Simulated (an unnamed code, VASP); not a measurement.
One calculation of AlN, two programs

```
Al N
1.0
     3.15329    0.00000    0.00000
    -1.57665    2.73083    0.00000
     0.00000    0.00000    4.93608
Al N
2 2
Direct
  0.33333 0.66667 0.99466
  0.66667 0.33333 0.49466
  0.33333 0.66667 0.38034
  0.66667 0.33333 0.88034
```

Change from the starting cell: epitaxial_xy strain +1.5%.

Alike in both runs: task single point; functional HSE06; k mesh 6 × 6 × 4; no spin polarisation.

|  | VASP | unnamed code |
| --- | --- | --- |
| version | VASP 6.6.1 | unnamed code |
| potentials or method | VASP PAW PBE potentials, release 64 (Al, N) | plane waves, PAW |
| plane-wave cutoff (eV) | 520 | 420 |
| occupations | gaussian, width 0.01 eV | fixed |
| valence electrons in the cell | 16 | 16 |

|  | VASP | unnamed code | unnamed code less VASP |
| --- | --- | --- | --- |
| gap on the k mesh at the Fermi level (eV) | 5.27 | 5.28 | +0.008 |
| pressure (GPa) | -5.4 | -5.2 | +0.17 |
| traceless stress, the component that is largest in VASP (GPa) | 4.48 | 4.33 | -0.148 |
| rms of the force components (eV/Å) | 0.004 | 0.006 | +0.0019 |

Atom by atom the forces differ by 0.002 eV/Å (rms over components). The unnamed code's warnings: stress exchange threshold loose, stress scf threshold loose.

Time and hardware:

- unnamed code: 77 s of wall time on 4 threads of an Intel Xeon at 2.5 GHz (Skylake/Cascade Lake), started by `dft run input.yaml --threads 4 --pin off --max-ram 4608MiB --backend cpu --events-out ev --progress --plain --runs-dir out`.

Each run was timed once on a host shared with other jobs, which can slow it. A run may also have computed things that aren't shown. The unnamed code was a development build. These times show the scale of the cost.
